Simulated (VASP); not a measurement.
Crystal: Be3TeSe2.

```
Be Te Se
1.0
     5.77345    0.00000    0.00000
    -2.88672    4.99995    0.00000
     0.00000    0.00000    3.62153
Be Te Se
3 1 2
Cartesian
  2.8867 0.0000 1.8108
  1.4434 2.5000 1.8108
  -1.4434 2.5000 1.8108
  0.0000 0.0000 0.0000
  0.0000 3.3333 0.0000
  2.8867 1.6667 0.0000
```

The cell was generated, and may not be a known phase.

| Property | Result |
| --- | --- |
| Program | VASP 6.6.1 |
| Task | relaxation of cell and atoms |
| Functional | PBE |
| Potentials or basis | VASP PAW PBE potentials, release 64 (Be, Te, Se) |
| Cutoff | 600 eV |
| k mesh | 3 × 3 × 3 |
| Occupations | gaussian, width 0.15 eV |
| Spin | no spin polarisation |

At the start: pressure 0.3 GPa; volume 17.42 Å³/atom.

Task: How do energy, volume and symmetry change on relaxing?

Result: Over 8 steps the energy falls by 248.7 meV/atom and the volume is 17.88 Å³/atom (+2.6 %); space group P6/mmm (No. 191, to 0.1 Å) before and after.

The path:
| step | energy change (eV) | largest force (eV/Å) | pressure (GPa) | volume (Å³) |
| --- | --- | --- | --- | --- |
| 1 | 0.0000 | 0.0000 | 0.27 | 104.54 |
| 2 | -1.2625 | 0.0000 | -0.23 | 104.47 |
| 3 | -1.4108 | 0.0000 | 0.48 | 104.28 |
| 4 | -1.4421 | 0.0000 | 2.57 | 103.68 |
| 5 | -1.4790 | 0.0000 | 1.54 | 103.99 |
| 6 | -1.4799 | 0.0000 | 1.69 | 103.94 |
| 7 | -1.4787 | 0.0000 | 1.83 | 103.90 |
| 8 | -1.4919 | 0.0000 | -0.41 | 107.29 |

Final structure:
```
Be Te Se
1.0
     6.23190    0.00000    0.00000
    -3.11595    5.39698    0.00000
     0.00000    0.00000    3.19013
Be Te Se
3 1 2
Direct
  0.50000 0.00000 0.50000
  0.50000 0.50000 0.50000
  0.00000 0.50000 0.50000
  0.00000 0.00000 0.00000
  0.33333 0.66667 0.00000
  0.66667 0.33333 0.00000
```

Caveat: the k points lie up to 0.66 Å⁻¹ apart in the final cell, too coarse for converged energies and pressures of a metal.

The PBE cell relaxation behind this (6 atoms in its input) needed 86 s on one MPI rank of Intel Xeon 8481C. Launch command: `mpirun -np 1 vasp_std > vasp.out`. The host was shared with other jobs, which can slow a run.
